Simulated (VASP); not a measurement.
# Li2GeN (P-1) in VASP: single point with PBE

Aim: the single point of Li2GeN with PBE.

All numbers are computed with VASP 6.6.1; they aren't measurements. Logs are shortened: lines on timing, memory, paths and dates and some standing lists are left out, and cuts for length are marked.

### Step 1. The cell of the first run

The typed cell holds 8 atoms: a = 3.392 Å, b = 5.092 Å, c = 5.859 Å, α = 89.98°, β = 92.26°, γ = 90.04°.

### Step 2. Single point, PBE

INCAR

```
PREC = Accurate
ENCUT = 750
EDIFF = 1E-6
ISMEAR = 0
SIGMA = 0.2
LREAL = False
LASPH = True
NELM = 120
ALGO = Normal
ISIF = 2
LWAVE = False
LCHARG = False
GGA = PE
NBANDS = 35
GGA_COMPAT = False
```

KPOINTS

```
regular mesh
0
Gamma
  6 4 4
```

POSCAR

```
Li2GeN
1.0
    3.3921116562     -0.0013082359      0.0209795202
   -0.0019171503      5.0918660708      0.0007787870
   -0.2670743719      0.0005582240      5.8524317749
Li Ge N
4 2 2
Direct
    0.7405201294      0.0119892888      0.3646506158
    0.2593574162      0.5118160803      0.6354000106
    0.2594966001      0.9880072214      0.6353402827
    0.7406319339      0.4881801375      0.3646083842
    0.7856832298      0.7500092772      0.9418589280
    0.2143093891      0.2500072275      0.0581411582
    0.7573198321      0.7499868790      0.6293325964
    0.2426814694      0.2500038883      0.3706680241
```

Potentials or basis: VASP PAW PBE potentials, release 64 (Li_sv, Ge_d, N).

The run is started by

```bash
> cat potpaw_PBE.64/Li_sv/POTCAR potpaw_PBE.64/Ge_d/POTCAR potpaw_PBE.64/N/POTCAR > POTCAR
> mpirun -np 1 vasp_std > vasp.out
```

OUTCAR:

```text
PREC = Accurate
   ENCUT = 750
   EDIFF = 1E-6
   ISMEAR = 0
   LREAL = False
   LASPH = True
   NELM = 120
   ISIF = 2
   GGA = PE

 ion  position               nearest neighbor table
   1  0.741  0.012  0.365-   7 2.04   8 2.08   8 2.09   3 2.32   3 2.33   4 2.42   6 2.74   6 2.76

   2  0.259  0.512  0.635-   8 2.04   7 2.08   7 2.09   4 2.32   4 2.33   3 2.42   5 2.74   5 2.76

   3  0.259  0.988  0.635-   8 2.04   7 2.08   7 2.09   1 2.32   1 2.33   2 2.42   5 2.74   5 2.76

   4  0.741  0.488  0.365-   7 2.04   8 2.08   8 2.09   2 2.32   2 2.33   1 2.42   6 2.74   6 2.76

   5  0.786  0.750  0.942-   7 1.83   3 2.74   2 2.74   2 2.76   3 2.76
   6  0.214  0.250  0.058-   8 1.83   1 2.74   4 2.74   4 2.76   1 2.76
   7  0.757  0.750  0.629-   5 1.83   1 2.04   4 2.04   2 2.08   3 2.08   3 2.09   2 2.09
   8  0.243  0.250  0.371-   6 1.83   3 2.04   2 2.04   4 2.08   1 2.08   1 2.09   4 2.09

  LATTYP: Found a triclinic cell.
 ALAT       =     3.3921767849
 B/A-ratio  =     1.9612865786
 C/A-ratio  =     1.5010616528
 COS(alpha) =     0.0001545618
 COS(beta)  =     0.0007612218
 COS(gamma) =     0.4751673072

  Lattice vectors:

 A1 = (   3.3921116562,  -0.0013082359,   0.0209795202)
 A2 = (   3.1250372843,  -0.0007500119,   5.8734112951)
 A3 = (   0.0019171503,  -5.0918660708,  -0.0007787870)

Analysis of symmetry for initial positions (statically):
=====================================================================
 Subroutine PRICEL returns:
 Original cell was already a primitive cell.

 Routine SETGRP: Setting up the symmetry group for a
 triclinic supercell.

 Subroutine GETGRP returns: Found  1 space group operations
 (whereof  1 operations were pure point group operations)
 out of a pool of  2 trial point group operations.

The static configuration has the point symmetry C_1 .

Analysis of symmetry for dynamics (positions and initial velocities):
=====================================================================
 Subroutine PRICEL returns:
 Original cell was already a primitive cell.

 Routine SETGRP: Setting up the symmetry group for a
 triclinic supercell.

 Subroutine GETGRP returns: Found  1 space group operations
 (whereof  1 operations were pure point group operations)
 out of a pool of  2 trial point group operations.

The dynamic configuration has the point symmetry C_1 .

 Subroutine INISYM returns: Found  1 space group operations
 (whereof  1 operations are pure point group operations),
 and found     1 'primitive' translations

----------------------------------------------------------------------------------------

                                     Primitive cell

  volume of cell :     101.1128

  direct lattice vectors                    reciprocal lattice vectors
     3.392111656 -0.001308236  0.020979520     0.294718477  0.000108908  0.013449399
    -0.001917150  5.091866071  0.000778787     0.000075837  0.196391685 -0.000015272
    -0.267074372  0.000558224  5.852431775    -0.001056503 -0.000026524  0.170820932

  length of vectors
     3.392176785  5.091866491  5.858522571     0.295025217  0.196391700  0.170824201

  position of ions in fractional coordinates (direct lattice)
     0.740520129  0.011989289  0.364650616
     0.259357416  0.511816080  0.635400011
     0.259496600  0.988007221  0.635340283
     0.740631934  0.488180138  0.364608384
     0.785683230  0.750009277  0.941858928
     0.214309389  0.250007227  0.058141158
     0.757319832  0.749986879  0.629332596
     0.242681469  0.250003888  0.370668024

  ion indices of the primitive-cell ions
   primitive index   ion index
                 1           1
                 2           2
                 3           3
                 4           4
                 5           5
                 6           6
                 7           7
                 8           8

----------------------------------------------------------------------------------------

 KPOINTS: regular mesh

Automatic generation of k-mesh.
 Grid dimensions read from file:
 generate k-points for:    6    4    4

 Generating k-lattice:

  Cartesian coordinates                     Fractional coordinates (reciprocal lattice)
     0.049119746  0.000018151  0.002241567     0.166666667  0.000000000  0.000000000
     0.000018959  0.049097921 -0.000003818     0.000000000  0.250000000  0.000000000
    -0.000264126 -0.000006631  0.042705233     0.000000000  0.000000000  0.250000000

  Length of vectors
     0.049170870  0.049097925  0.042706050

  Shift w.r.t. Gamma in fractional coordinates (k-lattice)
     0.000000000  0.000000000  0.000000000

 Subroutine IBZKPT returns following result:
 ===========================================

 Found     52 irreducible k-points:

 Following reciprocal coordinates:
            Coordinates               Weight
  0.000000  0.000000  0.000000      1.000000
  0.166667  0.000000  0.000000      2.000000
  0.333333  0.000000 -0.000000      2.000000
  0.500000  0.000000 -0.000000      1.000000
  0.000000  0.250000  0.000000      2.000000
  0.166667  0.250000  0.000000      2.000000
[... 16 lines left out ...]
  0.333333  0.250000  0.250000      2.000000
  0.500000  0.250000  0.250000      2.000000
 [... further k-points ...]
   k-points           NKPTS =     52   k-points in BZ     NKDIM =     52   number of bands    NBANDS=     35
   number of dos      NEDOS =    301   number of ions     NIONS =      8
   total plane-waves  NPLWV =  77760
   dimension x,y,z NGX =    30 NGY =   48 NGZ =   54
   dimension x,y,z NGXF=    60 NGYF=   96 NGZF=  108
   ions per type =               4   2   2
   NGX,Y,Z   is equivalent  to a cutoff of  14.70, 15.67, 15.32 a.u.
   NGXF,Y,Z  is equivalent  to a cutoff of  29.41, 31.34, 30.65 a.u.
 SYSTEM =  unknown system
   PREC   = accura    normal or accurate (medium, high low for compatibility)
   ISTART =      0    job   : 0-new  1-cont  2-samecut
   ICHARG =      2    charge: 1-file 2-atom 10-const
   ISPIN  =      1    spin polarized calculation?
   LNONCOLLINEAR =      F non collinear calculations
   LSORBIT =      F    spin-orbit coupling
   LASPH  =      T    aspherical Exc in radial PAW
   ENCUT  =  750.0 eV  55.12 Ry    7.42 a.u.   7.57 11.37 13.08*2*pi/ulx,y,z
   NELM   =    120;   NELMIN=  2; NELMDL= -5     # of ELM steps
   EDIFF  = 0.1E-05   stopping-criterion for ELM
   LREAL  =      F    real-space projection
   EDIFFG = 0.1E-04   stopping-criterion for IOM
   NSW    =      0    number of steps for IOM
   IBRION =     -1    ionic relax: 0-MD 1-quasi-New 2-CG
   NFREE  =      0    steps in history (QN), initial steepest desc. (CG)
   ISIF   =      2    stress and relaxation
   ISYM   =      2    0-nonsym 1-usesym 2-fastsym
   POTIM  = 0.5000    time-step for ionic-motion
   TEBEG  =    0.0;   TEEND  =   0.0 temperature during run
   PSTRESS=    0.0 pullay stress
   NELECT =      50.0000    total number of electrons
   NUPDOWN=      -1.0000    fix difference up-down
   EMIN   =  10.00;   EMAX   =-10.00  energy-range for DOS
   EFERMI =   0.00;   METHOD = LEGACY
   ISMEAR =     0;   SIGMA  =   0.20  broadening in eV -4-tet -1-fermi 0-gaus
   EFERMI_NEDOS =   21; number of points for ismear=-14 and -15
   IALGO  =     38    algorithm
   IMIX   =      4    mixing-type and parameters
     AMIX     =   0.40;   BMIX     =  1.00
     AMIX_MAG =   1.60;   BMIX_MAG =  1.00
  volume/ion in A,a.u.               =      12.64        85.29
  Fermi-wavevector in a.u.,A,eV,Ry     =   1.294582  2.446405 22.802577  1.675942
  Thomas-Fermi vector in A             =   2.426156
   LORBIT       =      0    0 simple, 1 ext, 2 COOP (PROOUT), +10 PAW based schemes
   GGA     = PE    functional components
   LHFCALC =     F    Hartree Fock is set to
   AEXX    =    0.0000 exact exchange contribution
   IVDW    =     0    specifies the selected vdW correction
   LEPSILON=     F    determine dielectric tensor
   LRPA    =     F    only Hartree local field effects (RPA)
 non-spin polarized calculation
 Gauss-broadening in eV      SIGMA  =   0.20
  energy-cutoff  :      750.00
  volume of cell :      101.11
 maximum number of plane-waves:      4742
   NGX = 15   NGY = 23   NGZ = 27

 number of electron      49.9999995 magnetization

 Free energy of the ion-electron system (eV)
  ---------------------------------------------------
  ext. energy  EPLUGINS =         0.00000000
  ---------------------------------------------------
  free energy    TOTEN  =       -36.41631765 eV

  energy without entropy =      -36.38739167  energy(sigma->0) =      -36.40185466

 E-fermi :   3.9559     XC(G=0):  -9.7103

 val. band max:        3.9550281056   @ k =   0.1667   0.2500   0.2500
 cond. band min:       4.0010736595   @ k =  -0.1667   0.2500   0.2500
 fundamental gap:      0.0460455540
 Fermi energy:         3.9558648139

 k-point     1 :       0.0000    0.0000    0.0000
  band No.  band energies     occupation
      1     -41.3185      2.00000
      2     -41.2637      2.00000
      3     -41.2143      2.00000
      4     -41.1686      2.00000
      5     -20.6276      2.00000
      6     -20.6211      2.00000
[... 27 lines left out ...]
     34      12.0043      0.00000
     35      12.8234      0.00000

 k-point     2 :       0.1667    0.0000    0.0000
  band No.  band energies     occupation
      1     -41.3108      2.00000
      2     -41.2567      2.00000
      3     -41.2205      2.00000
      4     -41.1743      2.00000
      5     -20.6267      2.00000
      6     -20.6139      2.00000
[... 27 lines left out ...]
     34      12.3066      0.00000
     35      13.4222      0.00000

 k-point     3 :       0.3333    0.0000   -0.0000
  band No.  band energies     occupation
      1     -41.2902      2.00000
      2     -41.2382      2.00000
      3     -41.2381      2.00000
      4     -41.1906      2.00000
      5     -20.6224      2.00000
      6     -20.5996      2.00000
[... 27 lines left out ...]
     34      12.4384      0.00000
     35      13.4283      0.00000
[... 723 lines left out ...]
 k-point    23 :       0.3333    0.2500    0.2500
  band No.  band energies     occupation
      1     -41.2832      2.00000
      2     -41.2489      2.00000
      3     -41.2281      2.00000
      4     -41.1970      2.00000
      5     -20.6254      2.00000
      6     -20.6127      2.00000
[... 27 lines left out ...]
     34      12.7023      0.00000
     35      12.9026      0.00000

 k-point    24 :       0.5000    0.2500    0.2500
  band No.  band energies     occupation
      1     -41.2578      2.00000
      2     -41.2574      2.00000
      3     -41.2199      2.00000
      4     -41.2195      2.00000
      5     -20.6228      2.00000
      6     -20.6179      2.00000
[... 27 lines left out ...]
     34      12.0417      0.00000
     35      13.5196      0.00000

 [... further k-points ...]
[... 5 lines left out ...]
  --------------------------------------------------------------------------------------
  -------------------------------------------------------------------------------------
  Total       -0.0758771     -0.0322673     -0.1917790      0.0161186     -0.0076449     -0.0330857
  in kB       -1.2023064     -0.5112906     -3.0388243      0.2554057     -0.1211362     -0.5242573
  external PRESSURE =      -1.5841404 kB  Pullay stress =       0.0000000 kB

 VOLUME and BASIS-vectors are now :
 -----------------------------------------------------------------------------
  energy-cutoff  :      750.00
  volume of cell :      101.11
      direct lattice vectors                 reciprocal lattice vectors
     3.392111656 -0.001308236  0.020979520     0.294718477  0.000108908  0.013449399
    -0.001917150  5.091866071  0.000778787     0.000075837  0.196391685 -0.000015272
    -0.267074372  0.000558224  5.852431775    -0.001056503 -0.000026524  0.170820932

 POSITION                                       TOTAL-FORCE (eV/Angst)
 -----------------------------------------------------------------------------------
      2.41452      0.06028      2.14964         0.000046     -0.005327     -0.010596
      0.70909      2.60611      3.72448        -0.000372     -0.004165      0.010398
      0.70866      5.03082      3.72450        -0.000212      0.005267      0.010699
      2.41399      2.48498      2.14976         0.000447      0.004098     -0.010444
      2.41214      3.81844      5.52923        -0.000248     -0.000733     -0.036369
      0.71095      1.27276      0.34496         0.000346      0.000591      0.036425
      2.39940      3.81819      3.69960         0.001542     -0.000349      0.034869
      0.72373      1.27288      2.17460        -0.001549      0.000616     -0.034982
 -----------------------------------------------------------------------------------
    total drift:                                0.000008      0.000008     -0.000038

  FREE ENERGIE OF THE ION-ELECTRON SYSTEM (eV)
  ---------------------------------------------------
  free  energy   TOTEN  =       -36.4163176512 eV

  energy  without entropy=      -36.3873916699  energy(sigma->0) =      -36.40185466
```

Run time: 13 min. Hardware: 1 thread of Intel Xeon 8259CL, shared host; peak memory 0.43 GiB.

Results:

```yaml
Free_energy: -36.4163 eV
Pressure: -0.2 GPa
Largest_force: 0.036 eV/Å
Band_gap_on_the_k_mesh: zero (bands 25 and 26 overlap by 4.08 eV)
```

Forces in eV/Å, atoms in the order of the input:
```
Li   0.000 -0.005 -0.011
Li   0.000 -0.004  0.010
Li   0.000  0.005  0.011
Li   0.000  0.004 -0.010
Ge   0.000 -0.001 -0.036
Ge   0.000  0.001  0.036
N    0.002  0.000  0.035
N   -0.002  0.001 -0.035
```

Levels at points of the mesh, in eV from the Fermi level:
```tsv
k point	band 22	band 23	band 24	band 25	band 26	band 27	band 28	band 29
(0.00, 0.00, 0.00)	-2.37	-1.93	-1.45	-1.21	2.90	3.04	4.59	4.88
(0.50, 0.00, 0.00)	-2.76	-2.70	-2.64	0.14	0.45	0.57	1.46	2.85
(0.00, 0.50, 0.00)	-1.92	-1.64	-1.64	2.49	2.49	3.51	3.51	4.24
(0.50, 0.50, 0.00)	-2.97	-2.54	-2.54	-1.59	-1.59	4.44	4.45	5.25
(0.00, 0.00, 0.50)	-2.55	-2.18	-1.64	-0.14	1.22	2.26	3.03	4.87
(0.50, 0.00, 0.50)	-2.79	-2.52	-2.34	-0.21	0.36	0.55	1.58	3.60
(0.00, 0.50, 0.50)	-2.34	-1.89	-1.89	1.82	1.82	3.06	3.06	3.99
(0.50, 0.50, 0.50)	-3.66	-2.22	-2.22	-0.70	-0.70	3.86	3.87	4.28
```

The gap in the log of VASP goes by the Fermi energy; the results here count the filled bands.